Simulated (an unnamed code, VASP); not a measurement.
Bi in VASP and in the unnamed code

The input INCAR:

```
SYSTEM = Bi
PREC = Accurate
ENCUT = 520
EDIFF = 1E-6
ISMEAR = 0
SIGMA = 0.01
LREAL = .FALSE.
LASPH = .TRUE.
NELM = 100
ALGO = Normal
ISIF = 2
LWAVE = .FALSE.
LCHARG = .TRUE.
LDIPOL = .TRUE.
IDIPOL = 3
DIPOL = 0.5 0.5 0.324
GGA = PE
LELF = .TRUE.
LVHAR = .TRUE.
LVACPOTAV = .TRUE.
NBANDS = 38
```

The input KPOINTS:

```
Automatic mesh
0
G
  4 4 1
  0 0 0
```

File POSCAR:

```
Bi
1.0
    5.1182504689      0.0000000000      0.0000000000
    0.0000000000      4.5196968759      0.0000000000
    0.0000000000      0.0000000000     29.3597916812
Bi
4
Direct
    0.0480844891      0.0000000000      0.3738669590
    0.4519155109      0.5000000000      0.3738669590
    0.5480844891      0.5000000000      0.2732765973
    0.9519155109      0.0000000000      0.2732765973
```

Input for the unnamed code:

```yaml
crystal:
  lattice:
    - [5.1182504689, 0.0, 0.0]
    - [0.0, 4.5196968759, 0.0]
    - [0.0, 0.0, 29.3597916812]
  atoms:
    - { symbol: Bi, position: [0.0480844891, 0.0, 0.373866959] }
    - { symbol: Bi, position: [0.4519155109, 0.5, 0.373866959] }
    - { symbol: Bi, position: [0.5480844891, 0.5, 0.2732765973] }
    - { symbol: Bi, position: [0.9519155109, 0.0, 0.2732765973] }
  periodic: [true, true, false]
kpoints:
  mp_grid: { grid: [4, 4, 1] }
hamiltonian:
  xc: pbe
scf:
  occupations: { method: fixed }
  n_extra_bands: 5
  mixing: { ndim: 2 }
  max_iter: 86
output:
  forces: true
  stress: true
  eigenvalues: true
```

Alike in both runs: task single point; functional PBE; k mesh 4 × 4 × 1; no spin polarisation.

|  | VASP | unnamed code |
| --- | --- | --- |
| version | VASP 6.6.1 | unnamed code |
| potentials or method | VASP PAW PBE potentials, release 64 (Bi_d) | plane waves |
| plane-wave cutoff (eV) | 520 | 420 |
| occupations | gaussian, width 0.01 eV | fixed |
| valence electrons in the cell | 60 | 60 |

VASP gave:

```
gap on the k mesh at the Fermi level (eV) : 0.54
rms of the force components (eV/Å)        : 0.097
```

**Question.** What did the unnamed code give for the same quantities?

**Answer.** gap on the k mesh at the Fermi level (eV): 0.55; rms of the force components (eV/Å): 0.092.

Atom by atom the forces differ by 0.005 eV/Å (rms over components).

Neither program's run includes spin-orbit coupling.

Time and hardware:

|  | VASP | unnamed code |
| --- | --- | --- |
| wall time | not given | 11 s |
| run on | 1 core | 4 threads |
| processor | Intel Xeon Platinum 8488C (Sapphire Rapids) | Arm Neoverse N1 |
| launch command | `mpirun -np 1 vasp_std > vasp.out` | `dft run input.yaml --threads 4 --pin off --max-ram 4608MiB --backend cpu --events-out ev --progress --plain --runs-dir out` |

Each time is that of a single run on a host shared with other jobs, which can slow it. A time includes anything else that the run computed. The unnamed code was a development build. These times show the scale of the cost.
